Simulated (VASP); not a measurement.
TiO2: single point with PBE+U

TiO2:

```xyz
6
Lattice="-1.9089 1.9089 4.8884 1.9089 -1.9089 4.8884 1.9089 1.9089 -4.8884" Properties=species:S:1:pos:R:3 pbc="T T T"
Ti    0.0000    0.0000    0.0000
Ti    0.0000    1.9089    2.4442
O     0.0000    0.2250    2.0069
O     0.0000    2.1339    4.4511
O     0.0000    2.1339    0.4372
O     0.0000    0.2250    7.7698
```

This cell differs from its parent crystal: all O atoms moved +0.225 Å, as atom 3 along Cartesian [0 1 0].

| Item | Value |
| --- | --- |
| Program | VASP 6.6.1 |
| Task | single point |
| Functional | PBE |
| Potentials or basis | VASP PAW PBE potentials, release 64 (Ti_sv, O) |
| Cutoff | 520 eV |
| k mesh | 8 × 8 × 8 |
| Occupations | gaussian, width 0.05 eV |
| Spin | no spin polarisation |
| Hubbard terms | Ti d U = 4.0 eV |
| Dipole correction | no |
| Further INCAR settings | ALGO = Normal; EDIFF = 1e-06; NBANDS = 33 |

The pressure is 10.3 GPa. The largest force is 3.371 eV/Å. The band gap on the k mesh is 3.02 eV (least direct gap 3.13 eV).

Forces on the atoms (eV/Å):
```
Ti   0.000  3.209 -1.033
Ti   0.000  3.209  1.033
O    0.000 -2.732 -0.226
O    0.000 -0.477  0.200
O    0.000 -2.732  0.226
O    0.000 -0.477 -0.200
```

Stress tensor (GPa, compression positive):
```
 2.64  0.00  0.00
 0.00 22.64  0.00
 0.00  0.00  5.49
```

Levels at points of the mesh, in eV from the valence-band top:
```
           k point  band 21  band 22  band 23  band 24  band 25  band 26  band 27  band 28
(0.00, 0.00, 0.00)    -0.96    -0.86    -0.69    -0.25     3.36     3.61     4.30     4.78
(0.50, 0.00, 0.00)    -1.50    -0.72    -0.55    -0.50     3.75     3.99     4.17     4.39
(0.00, 0.50, 0.00)    -1.38    -0.96    -0.87    -0.75     3.84     4.04     4.50     4.53
(0.50, 0.50, 0.00)    -1.76    -1.76    -0.03    -0.03     3.96     3.96     4.50     4.50
(0.50, 0.50, 0.50)    -1.12    -1.09    -0.59    -0.10     3.02     3.89     4.50     4.52
```

Eigenvalues of the final occupation matrices:
```csv
site,spin,trace,eigenvalues
site 1 d,1,0.85,0.08 0.12 0.13 0.23 0.28
site 1 d,2,0.85,0.08 0.12 0.13 0.23 0.28
site 2 d,1,0.85,0.08 0.12 0.13 0.23 0.28
site 2 d,2,0.85,0.08 0.12 0.13 0.23 0.28
```

Wall time 3.6 min on 1 thread of AMD EPYC 9R45 96-Core Processor (Zen 5), with other jobs on the host, peak memory 0.34 GiB.

Caveat: the cell differs from its parent crystal (all O atoms moved +0.225 Å, as atom 3 along Cartesian [0 1 0]); the stress differs along the axes, from 3 to 23 GPa; forces of over 1 eV/Å act on the atoms, so gaps and moduli don't describe the material at rest. A k mesh can miss the band edges.
